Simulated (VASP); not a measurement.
Set up this calculation in VASP 6.6.1, as the native input.

```
Task                   : single point
Functional             : PBE
Dispersion             : D3(BJ)
Potentials or basis    : VASP PAW PBE potentials, release 64 (Al, Ti_sv, H)
Cutoff                 : 400 eV
k mesh                 : 6 × 6 × 1, shifted
Occupations            : gaussian, width 0.1 eV
Spin                   : no spin polarisation
Dipole correction      : yes
Further INCAR settings : ALGO = Normal; EDIFF = 1e-06; NBANDS = 32; NELMDL = -8
```

The structure of Ti2Al6H lies in POSCAR:

```
Ti2Al6H
1.0
    5.0241861190      0.0000000000      0.0000000000
    2.1588814530      4.5367033218      0.0000000000
    0.0000000000      0.0000000000     21.2187109014
Al Ti H
6 2 1
Direct
    0.5000000000      0.0000000000      0.1885128658
    0.0000000000      0.5000000000      0.1885128658
    0.0000000000      0.0000000000      0.2517328341
    0.0000000000      0.5000000000      0.3193548961
    0.5000000000      0.0000000000      0.3193548961
    0.5000000000      0.5000000000      0.3826203646
    0.5000000000      0.5000000000      0.2517328341
    0.0000000000      0.0000000000      0.3797002555
    0.5000000000      0.8333333333      0.5287178356
```

The input as run:

INCAR

```
SYSTEM = Ti2Al6H
PREC = Accurate ; ENCUT = 400
EDIFF = 1E-6 ; ISMEAR = 0
SIGMA = 0.1 ; LREAL = .False.
LASPH = .True. ; NELM = 120
ALGO = Normal ; ISIF = 2
LWAVE = .False. ; LCHARG = .False.
LDIPOL = .True. ; IDIPOL = 3
DIPOL = 0.5 0.5 0.312 ; GGA = PE
IVDW = 12 ; NBANDS = 32
GGA_COMPAT = .False. ; NELMDL = -8
```

KPOINTS

```
Automatic mesh
0
Gamma
  6 6 1
  0.5 0.5 0
```

Potentials or basis: VASP PAW PBE potentials, release 64 (Al, Ti_sv, H).

Command:

```bash
$ cat potpaw_PBE.64/Al/POTCAR potpaw_PBE.64/Ti_sv/POTCAR potpaw_PBE.64/H/POTCAR > POTCAR
$ mpirun -np 1 vasp_std > vasp.out
```

It gave:

```
Largest force              : 0.813 eV/Å
Band gap on the k mesh     : zero (an odd number of electrons rules out a gap without spin polarisation)
Dispersion energy per atom : -0.225 eV
```

Wall time 8.1 min on 1 thread of Intel(R) Xeon(R) Processor (Emerald Rapids) (shared host), peak memory 0.53 GiB.
